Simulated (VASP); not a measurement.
# LiNbO3 (R3c) in VASP: relaxation of cell and atoms with PBE

Aim: the relaxation of cell and atoms of LiNbO3 with PBE.

Program: VASP 6.6.1. These are calculated values, not measurements. Logs are shortened: lines on timing, memory, paths and dates and some standing lists are left out, and cuts for length are marked.

## (1) The cell of the first run

The structure is trigonal, space group R3c (No. 161). Conventional cell: a = 5.150 Å, b = 5.150 Å, c = 13.874 Å, α = 90.00°, β = 90.00°, γ = 120.00°. Within 2.7 Å of Li (site symmetry 3) lie 6 O at 2.06 to 2.26 Å. Nb (site symmetry 3) has 6 O at 1.88 to 2.13 Å within 2.5 Å. Within 2.5 Å of O (site symmetry 1) lie 2 Nb at 1.88 to 2.13 Å and 2 Li at 2.06 to 2.26 Å.

## (2) Relaxation of cell and atoms, PBE

Input file INCAR:

```
PREC = Accurate ; ENCUT = 600
EDIFF = 1E-7 ; ISMEAR = 0
SIGMA = 0.1 ; LREAL = False
LASPH = True ; NELM = 100
ALGO = Normal ; ISIF = 3
LWAVE = False ; LCHARG = False
GGA = PE ; IBRION = 2
NSW = 90 ; EDIFFG = -0.04
```

Input file KPOINTS:

```
regular mesh
0
Gamma
  6 6 6
```

Input file POSCAR:

```
LiNbO3
1.0
    2.5752492000      1.4868208200      4.6247301100
   -2.5752492000      1.4868208200      4.6247301100
    0.0000000000     -2.9736416300      4.6247301100
Li Nb O
2 2 6
Direct
    0.7197000100      0.7197000100      0.7197000100
    0.2197000100      0.2197000100      0.2197000100
    0.9999400000      0.9999400000      0.9999400000
    0.4999400000      0.4999400000      0.4999400000
    0.2791299800      0.6412099900      0.8883500000
    0.6412099900      0.8883500000      0.2791299800
    0.8883500000      0.2791299800      0.6412099900
    0.3883500000      0.1412099900      0.7791299800
    0.7791299800      0.3883500000      0.1412099900
    0.1412099900      0.7791299800      0.3883500000
```

Potentials or basis: VASP PAW PBE potentials, release 64 (Li_sv, Nb_sv, O).

Started as:

```console
$ cat potpaw_PBE.64/Li_sv/POTCAR potpaw_PBE.64/Nb_sv/POTCAR potpaw_PBE.64/O/POTCAR > POTCAR
$ mpirun -np 1 vasp_std > vasp.out
```

OUTCAR:

```text
PREC = Accurate
   ENCUT = 600
   EDIFF = 1E-7
   ISMEAR = 0
   LREAL = False
   LASPH = True
   NELM = 100
   ISIF = 3
   GGA = PE
   IBRION = 2
   NSW = 90
   EDIFFG = -0.04

 ion  position               nearest neighbor table
   1  0.720  0.720  0.720-   9 2.06  10 2.06   8 2.06   6 2.26   5 2.26   7 2.26
   2  0.220  0.220  0.220-   7 2.06   5 2.06   6 2.06   8 2.26  10 2.26   9 2.26
   3  1.000  1.000  1.000-   7 1.88   6 1.88   5 1.88  10 2.13   8 2.13   9 2.13
   4  0.500  0.500  0.500-   9 1.88   8 1.88  10 1.88   5 2.13   6 2.13   7 2.13
   5  0.279  0.641  0.888-   3 1.88   2 2.06   4 2.13   1 2.26
   6  0.641  0.888  0.279-   3 1.88   2 2.06   4 2.13   1 2.26
   7  0.888  0.279  0.641-   3 1.88   2 2.06   4 2.13   1 2.26
   8  0.388  0.141  0.779-   4 1.88   1 2.06   3 2.13   2 2.26
   9  0.779  0.388  0.141-   4 1.88   1 2.06   3 2.13   2 2.26
  10  0.141  0.779  0.388-   4 1.88   1 2.06   3 2.13   2 2.26

  LATTYP: Found a trigonal (rhomboedric) cell.
 ALAT       =     5.4982427359
 COS(alpha) =     0.5612463942

  Lattice vectors:

 A1 = (   2.5752492000,   1.4868208200,   4.6247301100)
 A2 = (  -2.5752492000,   1.4868208200,   4.6247301100)
 A3 = (   0.0000000000,  -2.9736416300,   4.6247301100)

Analysis of symmetry for initial positions (statically):
=====================================================================
 Subroutine PRICEL returns:
 Original cell was already a primitive cell.

 Routine SETGRP: Setting up the symmetry group for a
 trigonal (rhombohedral) supercell.

 Subroutine GETGRP returns: Found  6 space group operations
 (whereof  3 operations were pure point group operations)
 out of a pool of 12 trial point group operations.

The static configuration has the point symmetry C_3 .
 The point group associated with its full space group is C_3v.

Analysis of symmetry for dynamics (positions and initial velocities):
=====================================================================
 Subroutine PRICEL returns:
 Original cell was already a primitive cell.

 Routine SETGRP: Setting up the symmetry group for a
 trigonal (rhombohedral) supercell.

 Subroutine GETGRP returns: Found  6 space group operations
 (whereof  3 operations were pure point group operations)
 out of a pool of 12 trial point group operations.

The dynamic configuration has the point symmetry C_3 .
 The point group associated with its full space group is C_3v.

 Subroutine INISYM returns: Found  6 space group operations
 (whereof  3 operations are pure point group operations),
 and found     1 'primitive' translations

[... 120 lines left out ...]
   PSTRESS=    0.0 pullay stress
   NELECT =      68.0000    total number of electrons
   NUPDOWN=      -1.0000    fix difference up-down
   EMIN   =  10.00;   EMAX   =-10.00  energy-range for DOS
   EFERMI =   0.00;   METHOD = LEGACY
   ISMEAR =     0;   SIGMA  =   0.10  broadening in eV -4-tet -1-fermi 0-gaus
   EFERMI_NEDOS =   21; number of points for ismear=-14 and -15
   IALGO  =     38    algorithm
   IMIX   =      4    mixing-type and parameters
     AMIX     =   0.40;   BMIX     =  1.00
     AMIX_MAG =   1.60;   BMIX_MAG =  1.00
  volume/ion in A,a.u.               =      10.62        71.70
  Fermi-wavevector in a.u.,A,eV,Ry     =   1.410823  2.666069 27.081341  1.990422
  Thomas-Fermi vector in A             =   2.532738
   LORBIT       =      0    0 simple, 1 ext, 2 COOP (PROOUT), +10 PAW based schemes
   GGA     = PE    functional components
   LHFCALC =     F    Hartree Fock is set to
   AEXX    =    0.0000 exact exchange contribution
   IVDW    =     0    specifies the selected vdW correction
   LEPSILON=     F    determine dielectric tensor
   LRPA    =     F    only Hartree local field effects (RPA)
 conjugate gradient relaxation of ions
 non-spin polarized calculation
 Gauss-broadening in eV      SIGMA  =   0.10
  energy-cutoff  :      600.00
  volume of cell :      106.25
 maximum number of plane-waves:      3570
 NGX is ok and might be reduce to    48

--------------------------------------- Ionic step        1  -------------------------------------------

 number of electron      68.0000002 magnetization

 Free energy of the ion-electron system (eV)
  ---------------------------------------------------
  ext. energy  EPLUGINS =         0.00000000
  ---------------------------------------------------
  free energy    TOTEN  =       -80.02190031 eV

  energy without entropy =      -80.02190031  energy(sigma->0) =      -80.02190031

------------------------ aborting loop because EDIFF is reached ----------------------------------------

  FORCE on cell =-STRESS in cart. coord.  units (eV):
  Direction    XX          YY          ZZ          XY          YZ          ZX
  --------------------------------------------------------------------------------------
  -------------------------------------------------------------------------------------
  Total        2.7678047      2.7678047      2.5292271      0.0000000      0.0000000      0.0000000
  in kB       41.7378901     41.7378899     38.1401910      0.0000000      0.0000000      0.0000000
  external PRESSURE =      40.5386570 kB  Pullay stress =       0.0000000 kB
[... 119 lines left out ...]
--------------------------------------- Ionic step        4  -------------------------------------------

 number of electron      67.9999998 magnetization

 Free energy of the ion-electron system (eV)
  ---------------------------------------------------
  ext. energy  EPLUGINS =         0.00000000
  ---------------------------------------------------
  free energy    TOTEN  =       -80.04890635 eV

  energy without entropy =      -80.04890635  energy(sigma->0) =      -80.04890635

 E-fermi :   3.8536     XC(G=0): -10.7018

 val. band max:        3.3853128834   @ k =   0.1667   0.1667   0.1667
 cond. band min:       6.9044287074   @ k =   0.5000   0.3333   0.0000
 fundamental gap:      3.5191158240
 Fermi energy:         3.8536274504

 k-point     1 :       0.0000    0.0000    0.0000
  band No.  band energies     occupation
      1     -50.8591      2.00000
      2     -50.8454      2.00000
      3     -39.2641      2.00000
      4     -39.2617      2.00000
      5     -27.1314      2.00000
      6     -27.1314      2.00000
[... 1021 lines left out ...]
     39       8.4555      0.00000
     40       8.6167      0.00000

 [... further k-points ...]

------------------------ aborting loop because EDIFF is reached ----------------------------------------

  FORCE on cell =-STRESS in cart. coord.  units (eV):
  Direction    XX          YY          ZZ          XY          YZ          ZX
  --------------------------------------------------------------------------------------
  -------------------------------------------------------------------------------------
  Total       -0.0197982     -0.0197982      0.1267937      0.0000000      0.0000000      0.0000000
  in kB       -0.2928797     -0.2928797      1.8756874      0.0000000      0.0000000      0.0000000
  external PRESSURE =       0.4299760 kB  Pullay stress =       0.0000000 kB
[... 25 lines left out ...]
  FREE ENERGIE OF THE ION-ELECTRON SYSTEM (eV)
  ---------------------------------------------------
  free  energy   TOTEN  =       -80.0489063500 eV

  energy  without entropy=      -80.0489063500  energy(sigma->0) =      -80.04890635

 reached required accuracy - stopping structural energy minimisation
```

OSZICAR:

```text
N       E                     dE             d eps       ncg     rms          rms(c)
DAV:   1     0.846189648077E+03    0.84619E+03   -0.40365E+04  2560   0.199E+03
DAV:   2    -0.215247562114E+02   -0.86771E+03   -0.85055E+03  3456   0.661E+02
[... 48 lines left out ...]
DAV:   5    -0.800488975605E+02   -0.97147E-05   -0.63752E-05  4048   0.493E-02    0.413E-02
DAV:   6    -0.800489063489E+02   -0.87883E-05   -0.28571E-05  4440   0.275E-02    0.202E-02
DAV:   7    -0.800489068244E+02   -0.47558E-06   -0.17906E-05  4712   0.186E-02    0.441E-03
DAV:   8    -0.800489065624E+02    0.26207E-06   -0.10543E-06  3504   0.651E-03    0.233E-03
DAV:   9    -0.800489063784E+02    0.18399E-06   -0.10173E-07  1368   0.299E-03    0.116E-03
DAV:  10    -0.800489062550E+02    0.12336E-06   -0.33589E-08  1280   0.186E-03    0.559E-04
DAV:  11    -0.800489063500E+02   -0.94991E-07   -0.13568E-08  1280   0.133E-03
   4 F= -.80048906E+02 E0= -.80048906E+02  d E =-.313245E-02
```

CONTCAR:

```text
LiNbO3
   1.00000000000000
     2.5912554243058552    1.4960620179144299    4.6562545737630430
    -2.5912554243058552    1.4960620179144299    4.6562545737630430
     0.0000000000000000   -2.9921240256984269    4.6562545737410721
  Li              Nb              O
     2     2     6
Direct
     0.7195558573137601    0.7195558573137601    0.7195558573137630
     0.2195558573137601    0.2195558573137601    0.2195558573137630
     0.9997977997949506    0.9997977997949506    0.9997977997949403
     0.4997977997949506    0.4997977997949506    0.4997977997949403
     0.2788302277553507    0.6408429262081706    0.8893031689277681
     0.6408429262081730    0.8893031689278000    0.2788302277553152
     0.8893031689277680    0.2788302277553210    0.6408429262082157
     0.3893031689278001    0.1408429262081730    0.7788302277553153
     0.7788302277553210    0.3893031689277680    0.1408429262082156
     0.1408429262081706    0.7788302277553508    0.3893031689277682

  0.00000000E+00  0.00000000E+00  0.00000000E+00
  0.00000000E+00  0.00000000E+00  0.00000000E+00
  0.00000000E+00  0.00000000E+00  0.00000000E+00
  0.00000000E+00  0.00000000E+00  0.00000000E+00
  0.00000000E+00  0.00000000E+00  0.00000000E+00
  0.00000000E+00  0.00000000E+00  0.00000000E+00
  0.00000000E+00  0.00000000E+00  0.00000000E+00
  0.00000000E+00  0.00000000E+00  0.00000000E+00
  0.00000000E+00  0.00000000E+00  0.00000000E+00
  0.00000000E+00  0.00000000E+00  0.00000000E+00
```

Wall time 13 min (1 thread of Intel Xeon Platinum 8259CL at 2.50GHz (Skylake/Cascade Lake), shared host); peak memory 0.42 GiB.

What came out:

- Free energy: -80.0489 eV
- Relaxed volume: 10.83 Å³/atom
- Relaxed cell: a = 5.535 Å, b = 5.535 Å, c = 5.535 Å, α = 55.83°, β = 55.83°, γ = 55.83°
- Space group after relaxing (to 0.1 Å): R3c (No. 161)
- Energy gained by relaxing: 2.7 meV/atom
- Ionic steps: 4
- Pressure after relaxing: 0.0 GPa
- Largest force after relaxing: 0.039 eV/Å
- Band gap on the k mesh: 3.52 eV (least direct gap 3.53 eV)

Forces on the atoms (eV/Å):
```
Li   0.000  0.000 -0.027
Li   0.000  0.000 -0.027
Nb   0.000  0.000 -0.033
Nb   0.000  0.000 -0.033
O   -0.031 -0.012  0.020
O    0.005  0.033  0.020
O    0.026 -0.021  0.020
O   -0.005  0.033  0.020
O   -0.026 -0.021  0.020
O    0.031 -0.012  0.020
```

The path:
```csv
step,energy change (eV),largest force (eV/Å),pressure (GPa),volume (Å³)
1,0.0000,0.2064,4.05,106.25
2,0.0241,0.4697,-4.86,110.43
3,-0.0239,0.1119,0.18,107.95
4,-0.0270,0.0391,0.04,108.30
```

Final structure:
```cif
data_structure
_symmetry_space_group_name_H-M 'P 1'
_symmetry_Int_Tables_number 1
_cell_length_a 5.5348
_cell_length_b 5.5348
_cell_length_c 5.5348
_cell_angle_alpha 55.832
_cell_angle_beta 55.832
_cell_angle_gamma 55.832
_cell_volume 108.30
loop_
_atom_site_label
_atom_site_type_symbol
_atom_site_fract_x
_atom_site_fract_y
_atom_site_fract_z
_atom_site_occupancy
Li1 Li 0.71956 0.71956 0.71956 1
Li2 Li 0.21956 0.21956 0.21956 1
Nb1 Nb 0.99980 0.99980 0.99980 1
Nb2 Nb 0.49980 0.49980 0.49980 1
O1 O 0.27883 0.64084 0.88930 1
O2 O 0.64084 0.88930 0.27883 1
O3 O 0.88930 0.27883 0.64084 1
O4 O 0.38930 0.14084 0.77883 1
O5 O 0.77883 0.38930 0.14084 1
O6 O 0.14084 0.77883 0.38930 1
```

Levels at points of the mesh, in eV from the valence-band top:
```csv
k point,band 30,band 31,band 32,band 33,band 34,band 35,band 36,band 37,band 38,band 39
"(0.00, 0.00, 0.00)",-0.68,-0.68,-0.50,-0.01,-0.01,3.53,3.53,3.97,5.05,5.05
"(0.50, 0.00, 0.00)",-0.43,-0.30,-0.30,-0.22,-0.22,3.83,3.83,4.62,4.62,4.83
"(0.50, 0.50, 0.00)",-0.98,-0.69,-0.68,-0.50,-0.20,3.61,4.07,4.52,4.54,5.14
"(0.50, 0.50, 0.50)",-0.61,-0.31,-0.31,-0.31,-0.31,4.54,4.54,4.74,4.74,4.74
```

Caveat: the cutoff is under 1.25 times the usual one of these potentials, so pressure, stress and relaxed cells hold a basis-set (Pulay) error. Zero-point motion and thermal expansion aren't in these numbers.
